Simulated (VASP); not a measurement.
NbTe:

```
Nb Te
1.0
     3.42570    0.00000    0.00000
     0.00000    3.42570    0.00000
     0.00000    0.00000    3.42570
Nb Te
1 1
Direct
  0.50000 0.50000 0.50000
  0.00000 0.00000 0.00000
```

Base run:

- Program: VASP 6.6.1
- Functional: PBE
- Potentials or basis: VASP PAW PBE potentials, release 64 (Nb_sv, Te)
- Cutoff: 500 eV
- k mesh: 7 × 7 × 7
- Occupations: fermi-dirac, width 0.05 eV
- Spin: no spin polarisation

Its results: band gap on the k mesh zero (an odd number of electrons rules out a gap without spin polarisation); pressure -0.3 GPa.

After a change of settings the same cell gave: band gap on the k mesh zero (an odd number of electrons rules out a gap without spin polarisation); pressure -8.1 GPa. Which change was it?
A. functional from PBE to PBEsol-based global hybrid with 25 % exact exchange; cutoff from 500 eV to 400 eV; k mesh from 7 × 7 × 7 to 4 × 4 × 4
B. k mesh from 7 × 7 × 7 to 8 × 8 × 8; occupations from fermi-dirac, width 0.05 eV to gaussian, width 0.019 eV
C. k mesh from 7 × 7 × 7 to 5 × 5 × 5; occupations from fermi-dirac, width 0.05 eV to fermi-dirac, width 0.04 eV

A.

Caveats: some runs use coarse meshes; spin-orbit coupling is left out, which moves the levels of the heavy elements; an odd number of electrons without spin polarisation forces a metal; a magnetic or distorted state may lie lower; the PAW data sets were made with another functional, which shifts forces and pressure a little (at least some runs).

Run times: 5 timed runs behind this (inputs of 2 atoms) took 9.3 s to 5.2 min of wall time each (median 20 s), on one MPI rank of Intel Xeon (Emerald Rapids) or Intel Xeon 8481C. Launch command: `mpirun -np 1 vasp_std > vasp.out`. The hosts were shared, so the times are rough.
